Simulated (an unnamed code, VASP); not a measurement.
**Ba4Ge3S9Cl2 in VASP and in the unnamed code**

Contents of INCAR:

```
SYSTEM = Ba4Ge3S9Cl2
PREC = Accurate
ENCUT = 520
EDIFF = 1E-8
ISMEAR = -1
SIGMA = 0.02
LREAL = Auto
LASPH = .True.
NELM = 100
ALGO = Normal
ISIF = 2
LWAVE = .False.
LCHARG = .False.
GGA = PE
LEFG = .True.
NBANDS = 174
LUSENCCL = .False.
```

KPOINTS

```
Automatic mesh
0
Gamma
  4 4 3
  0 0 0
```

Contents of POSCAR:

```
Ba4Ge3S9Cl2
1.0
    9.8200000000      0.0000000000      0.0000000000
   -4.9100000000      8.5043694652      0.0000000000
    0.0000000000      0.0000000000     12.0544000000
Ba Ge S Cl
8 6 18 4
Direct
    0.6708672736      0.9238075829      0.0250291460
    0.7470596907      0.6708672736      0.5250291460
    0.0761924171      0.7470596907      0.0250291460
    0.3291327264      0.0761924171      0.5250291460
    0.2529403093      0.3291327264      0.0250291460
    0.9238075829      0.2529403093      0.5250291460
    0.6666666667      0.3333333333      0.2078762816
    0.3333333333      0.6666666667      0.7078762816
    0.8864047132      0.3323166986      0.8574454540
    0.5540880147      0.8864047132      0.3574454540
    0.6676833014      0.5540880147      0.8574454540
    0.1135952868      0.6676833014      0.3574454540
    0.4459119853      0.1135952868      0.8574454540
    0.3323166986      0.4459119853      0.3574454540
    0.9173420862      0.3399802751      0.0374535076
    0.5773618111      0.9173420862      0.5374535076
    0.6600197249      0.5773618111      0.0374535076
    0.0826579138      0.6600197249      0.5374535076
    0.4226381889      0.0826579138      0.0374535076
    0.3399802751      0.4226381889      0.5374535076
    0.7533871465      0.0721967979      0.2681704159
    0.6811903486      0.7533871465      0.7681704159
    0.9278032021      0.6811903486      0.2681704159
    0.2466128535      0.9278032021      0.7681704159
    0.3188096514      0.2466128535      0.2681704159
    0.0721967979      0.3188096514      0.7681704159
    0.6653650992      0.1139071518      0.7938197321
    0.5514579474      0.6653650992      0.2938197321
    0.8860928482      0.5514579474      0.7938197321
    0.3346349008      0.8860928482      0.2938197321
    0.4485420526      0.3346349008      0.7938197321
    0.1139071518      0.4485420526      0.2938197321
    0.3333333333      0.6666666667      0.9677706714
    0.6666666667      0.3333333333      0.4677706714
    0.0000000000      0.0000000000     -0.0081317199
    0.0000000000      0.0000000000      0.4918682801
```

Input for the unnamed code:

```yaml
crystal:
  lattice:
    - [9.82, 0.0, 0.0]
    - [-4.91, 8.5043694652, 0.0]
    - [0.0, 0.0, 12.0544]
  atoms:
    - { symbol: Ba, position: [0.6708672736, 0.9238075829, 0.025029146] }
    - { symbol: Ba, position: [0.7470596907, 0.6708672736, 0.525029146] }
    - { symbol: Ba, position: [0.0761924171, 0.7470596907, 0.025029146] }
    - { symbol: Ba, position: [0.3291327264, 0.0761924171, 0.525029146] }
    - { symbol: Ba, position: [0.2529403093, 0.3291327264, 0.025029146] }
    - { symbol: Ba, position: [0.9238075829, 0.2529403093, 0.525029146] }
    - { symbol: Ba, position: [0.6666666667, 0.3333333333, 0.2078762816] }
    - { symbol: Ba, position: [0.3333333333, 0.6666666667, 0.7078762816] }
    - { symbol: Ge, position: [0.8864047132, 0.3323166986, 0.857445454] }
    - { symbol: Ge, position: [0.5540880147, 0.8864047132, 0.357445454] }
    - { symbol: Ge, position: [0.6676833014, 0.5540880147, 0.857445454] }
    - { symbol: Ge, position: [0.1135952868, 0.6676833014, 0.357445454] }
    - { symbol: Ge, position: [0.4459119853, 0.1135952868, 0.857445454] }
    - { symbol: Ge, position: [0.3323166986, 0.4459119853, 0.357445454] }
    - { symbol: S, position: [0.9173420862, 0.3399802751, 0.0374535076] }
    - { symbol: S, position: [0.5773618111, 0.9173420862, 0.5374535076] }
    - { symbol: S, position: [0.6600197249, 0.5773618111, 0.0374535076] }
    - { symbol: S, position: [0.0826579138, 0.6600197249, 0.5374535076] }
    - { symbol: S, position: [0.4226381889, 0.0826579138, 0.0374535076] }
    - { symbol: S, position: [0.3399802751, 0.4226381889, 0.5374535076] }
    - { symbol: S, position: [0.7533871465, 0.0721967979, 0.2681704159] }
    - { symbol: S, position: [0.6811903486, 0.7533871465, 0.7681704159] }
    - { symbol: S, position: [0.9278032021, 0.6811903486, 0.2681704159] }
    - { symbol: S, position: [0.2466128535, 0.9278032021, 0.7681704159] }
    - { symbol: S, position: [0.3188096514, 0.2466128535, 0.2681704159] }
    - { symbol: S, position: [0.0721967979, 0.3188096514, 0.7681704159] }
    - { symbol: S, position: [0.6653650992, 0.1139071518, 0.7938197321] }
    - { symbol: S, position: [0.5514579474, 0.6653650992, 0.2938197321] }
    - { symbol: S, position: [0.8860928482, 0.5514579474, 0.7938197321] }
    - { symbol: S, position: [0.3346349008, 0.8860928482, 0.2938197321] }
    - { symbol: S, position: [0.4485420526, 0.3346349008, 0.7938197321] }
    - { symbol: S, position: [0.1139071518, 0.4485420526, 0.2938197321] }
    - { symbol: Cl, position: [0.3333333333, 0.6666666667, 0.9677706714] }
    - { symbol: Cl, position: [0.6666666667, 0.3333333333, 0.4677706714] }
    - { symbol: Cl, position: [0.0, 0.0, -0.0081317199] }
    - { symbol: Cl, position: [0.0, 0.0, 0.4918682801] }
kpoints:
  mp_grid: { grid: [4, 4, 3] }
scf:
  occupations: { method: fermi_dirac, width: 0.02 }
  mixing: { algorithm: broyden, beta: 0.2, ndim: 4 }
  convergence: { dr2_threshold: 1.0e-06 }
hamiltonian:
  xc: pbe
  pseudopotentials: { kind: paw }
output:
  forces: true
  stress: true
  populations: true
  efg:
    quadrupole_moments_barn: { Ba: 0.236, Ge: -0.196, S: -0.0694, Cl: -0.08112 }
    contact_densities: true
  write_density: true
  write_potential: true
  elf: true
  volumetric_format: npy
```

Alike in both runs: task electric field gradients; functional PBE; k mesh 4 × 4 × 3; occupations fermi-dirac, width 0.02 eV; no spin polarisation.

|  | VASP | unnamed code |
| --- | --- | --- |
| version | VASP 6.6.1 | unnamed code |
| potentials or method | VASP PAW PBE potentials, release 64 (Ba_sv, Ge_d, S, Cl) | plane-wave PAW, scalar-relativistic |
| plane-wave cutoff (eV) | 520 | 420 |
| valence electrons in the cell | 300 | 300 |

The unnamed code gave:

- gap on the k mesh at the Fermi level (eV): 2.50
- pressure (GPa): 1.2
- traceless stress, the component that is largest in VASP (GPa): 0.02
- rms of the force components (eV/Å): 0.002
- size of Vzz on the site where it differs most (V/Å²): 162.8

Which values does VASP return?

gap on the k mesh at the Fermi level (eV): 2.53; pressure (GPa): 1.4; traceless stress, the component that is largest in VASP (GPa): -0.07; rms of the force components (eV/Å): 0.027; size of Vzz on the site where it differs most (V/Å²): 158.1.

Atom by atom the forces differ by 0.027 eV/Å (rms over components). The unnamed code's warnings: force scf threshold loose, stress scf threshold loose.

Neither program's run includes spin-orbit coupling.

Cost of the runs:

|  | VASP | unnamed code |
| --- | --- | --- |
| wall time | not given | 50 s |
| run on | 1 MPI rank | 4 threads |
| processor | Intel Xeon Platinum 8481C (Sapphire Rapids) | Intel Xeon Platinum 8488C (Sapphire Rapids) |
| GPUs | 1 NVIDIA H100 GPU | none |
| launch command | `mpirun -np 1 vasp_std > vasp.out` | `dft run input.yaml --threads 4 --pin off --max-ram 8192MiB --backend cpu --events-out ev --progress --plain --runs-dir out` |

Each run was timed once on a host shared with other jobs, which can slow it. A run may also have computed things that aren't shown. The unnamed code was a development build.
